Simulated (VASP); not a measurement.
Write the native input for VASP 6.6.1 that does the following.

```
Task                   : single point
Functional             : PBE
Potentials or basis    : VASP PAW PBE potentials, release 64 (Pb_d, O, S)
Cutoff                 : 520 eV
k mesh                 : 12 × 12 × 1
Occupations            : fermi-dirac, width 0.02 eV
Spin                   : non-collinear spin, zero start, spin-orbit coupling
Starting moments       : [[0.0, 0.0, 0.0], [0.0, 0.0, 0.0], [0.0, 0.0, 0.0]] μB
Dipole correction      : yes
Further INCAR settings : ALGO = Normal; EDIFF = 1e-06; NBANDS = 39
```

The structure of PbSO lies in POSCAR:

```
PbSO
1.0
    3.4797493297      0.0000000000      0.0000000000
   -1.7398746649      3.0135513183      0.0000000000
    0.0000000000      0.0000000000     29.7806836792
Pb O S
1 1 1
Direct
    0.3333333333      0.6666666667      0.3100114817
    0.6666666667      0.3333333333      0.3469553807
    0.6666666667      0.3333333333      0.2496610811
```

One way to write it, as run:

INCAR

```
ALGO = Normal
DIPOL = 0.5 0.5 0.302
EDIFF = 1E-6
ENCUT = 520
GGA = PE
GGA_COMPAT = False
IDIPOL = 3
ISIF = 2
ISMEAR = -1
LASPH = True
LCHARG = False
LDIPOL = True
LORBIT = 11
LORBMOM = True
LREAL = False
LSORBIT = True
LWAVE = False
MAGMOM = 0 0 0 0 0 0 0 0 0
NBANDS = 39
NELM = 150
PREC = Accurate
SIGMA = 0.02
```

KPOINTS

```
k-points
0
Gamma
  12 12 1
```

Potentials or basis: VASP PAW PBE potentials, release 64 (Pb_d, O, S).

Launch:

```console
$ cat potpaw_PBE.64/Pb_d/POTCAR potpaw_PBE.64/O/POTCAR potpaw_PBE.64/S/POTCAR > POTCAR
$ mpirun -np 1 vasp_ncl > vasp.out
```

Results of the run:

```
Largest force                                         : 0.370 eV/Å
Net moment                                            : 0.00 μB per cell
Valence electrons inside the program's atomic spheres : Pb 11.86; O 4.88; S 3.65
```

It took 35 min on 1 thread of Oxide Virtual Turin-like Processor (shared host), peak memory 1.3 GiB.
